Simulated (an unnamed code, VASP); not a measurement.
Sn4SeS3 in VASP and in the unnamed code

```
Sn Se S
1.0
     4.17328   -5.90369    0.00000
     4.17328    5.90369    0.00000
     0.00000    0.00000    4.17557
Sn Se S
4 1 3
Direct
  0.25322 0.74678 0.00000
  0.74678 0.25322 0.00000
  0.25669 0.25669 0.50000
  0.74331 0.74331 0.50000
  0.00000 0.00000 0.00000
  0.50000 0.50000 0.00000
  0.00000 0.50000 0.50000
  0.50000 0.00000 0.50000
```

Alike in both runs: functional PBE; k mesh 6 × 6 × 8; occupations gaussian, width 0.02 eV; no spin polarisation.

The unnamed code relaxed the structure, and its values are those at the end. VASP's run is a single point on that final structure, the one shown.

|  | VASP | unnamed code |
| --- | --- | --- |
| version | VASP 6.6.1 | unnamed code |
| potentials or method | VASP PAW PBE potentials, release 64 (Sn_d, Se, S) | scalar-relativistic, plane waves, PAW |
| plane-wave cutoff (eV) | 520 | 420 |
| valence electrons in the cell | 80 | 90 |

```csv
,VASP,unnamed code,unnamed code less VASP
gap on the k mesh at the Fermi level (eV),0.31,0.31,+0.001
least direct gap on the mesh (eV),0.38,0.38,0.000
pressure (GPa),0.0,0.0,+0.04
```

With one functional, cell and mesh, what is left measures potentials, basis and numerics. VASP's potentials hold 80 valence electrons a cell and the unnamed code's 90, so a difference there can come from the potentials and not from the codes.

How long it took:

- unnamed code: 152 s of wall time on 1 thread of an Arm Neoverse V2, started by `dft run input.yaml --threads 1 --pin off --max-ram 2560MiB --backend cpu --events-out ev --progress --plain --runs-dir out`.

Each time is that of a single run on a shared host, so it is rough. The unnamed code's time covers its whole relaxation, of 4 steps. The unnamed code was a development build. These times show the scale of the cost.
